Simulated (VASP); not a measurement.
A run of VASP 6.6.1:

Contents of POSCAR:

```
CsCl
1.0
    0.0000000000      3.9056403010      3.9896115675
    3.9056403010      0.0000000000      3.9896115675
    3.9056403010      3.9056403010      0.0000000000
Cs Cl
1 1
Direct
    0.0000000000      0.0000000000      0.0000000000
    0.2500000000      0.2500000000      0.2500000000
```

File INCAR.step1:

```
ALGO = Normal
EDIFF = 1E-5
ENCUT = 550
GGA = PE
GGA_COMPAT = F
ISMEAR = 0
LASPH = T
LCHARG = F
LREAL = F
LWAVE = T
NBANDS = 15
NELM = 120
PREC = Accurate
SIGMA = 0.01
```

INCAR.step2

```
ALGO = Normal
EDIFF = 1E-6
ENCUT = 550
GGA_COMPAT = F
ISIF = 2
ISMEAR = 0
ISTART = 1
LASPH = T
LCHARG = F
LMIXTAU = T
LREAL = F
LWAVE = F
METAGGA = R2SCAN
NBANDS = 15
NELM = 120
PREC = Accurate
SIGMA = 0.01
```

KPOINTS

```
k-points
0
Gamma
  6 6 6
```

Potentials or basis: VASP PAW PBE potentials, release 64 (Cs_sv, Cl).

Command:

```bash
$ cat potpaw_PBE.64/Cs_sv/POTCAR potpaw_PBE.64/Cl/POTCAR > POTCAR
$ cp INCAR.step1 INCAR
$ mpirun -np 1 vasp_std > vasp.out
$ cp INCAR.step2 INCAR
$ mpirun -np 1 vasp_std > vasp.out
```

Hardware: 1 thread of AMD EPYC 7R13, on a shared host.

Question: Estimate the wall time of this run.

Answer: It took 12 min on 1 thread of AMD EPYC 7R13, with other jobs on the host, peak memory 0.33 GiB. Counts: k points 30.
